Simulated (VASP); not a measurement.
A run of VASP 6.6.1 is set up as follows.

INCAR

```
SYSTEM = CoNiO2
ALGO = Normal
EDIFF = 1E-6
ENCUT = 520
GGA = PS
ISIF = 2
ISMEAR = -1
LASPH = .True.
LCHARG = .False.
LREAL = .False.
LWAVE = .False.
NBANDS = 24
NELM = 100
PREC = Accurate
SIGMA = 0.05
```

KPOINTS

```
k-points
0
Gamma
  9 9 6
  0 0 0
```

File POSCAR:

```
CoNiO2
1.0
    3.0143330000      0.0000000000      0.0000000000
    0.0000000000      3.0143330000      0.0000000000
    0.0000000000      0.0000000000      4.2222850000
Ni Co O
1 1 2
Direct
    0.0000000000      0.0000000000      0.0000000000
    0.5000000000      0.5000000000      0.5000000000
    0.0000000000      0.0000000000      0.5000000000
    0.5000000000      0.5000000000      0.0000000000
```

Potentials or basis: VASP PAW PBE potentials, release 64 (Ni, Co, O).

The run is started by

```bash
$ cat potpaw_PBE.64/Ni/POTCAR potpaw_PBE.64/Co/POTCAR potpaw_PBE.64/O/POTCAR > POTCAR
$ mpirun -np 1 vasp_std > vasp.out
```

Q: What does it give for the pressure?

A: -23.8 GPa.

Q: Predict the band gap on the k mesh.

A: Zero (an odd number of electrons rules out a gap without spin polarisation).

Stress tensor (GPa, compression positive):
```
-24.01   0.00   0.00
  0.00 -24.01   0.00
  0.00   0.00 -23.38
```

Caveat: the cell stands under tension; the PAW data sets were made with another functional, which shifts forces and pressure a little; an odd number of electrons without spin polarisation forces a metal; a magnetic or distorted state may lie lower; the run has no spin polarisation; semilocal functionals often make such compounds metallic where correlation or magnetic order opens a gap, which also shifts bond lengths. With open d or f shells a metallic result of PBEsol can be an artefact of self-interaction; +U or a hybrid may open a gap.

Run time: the PBEsol single point behind this (4 atoms in its input) took 22 s (wall time) on one MPI rank of Intel Xeon 6975P-C (Granite Rapids). The host was shared, so the time is rough.
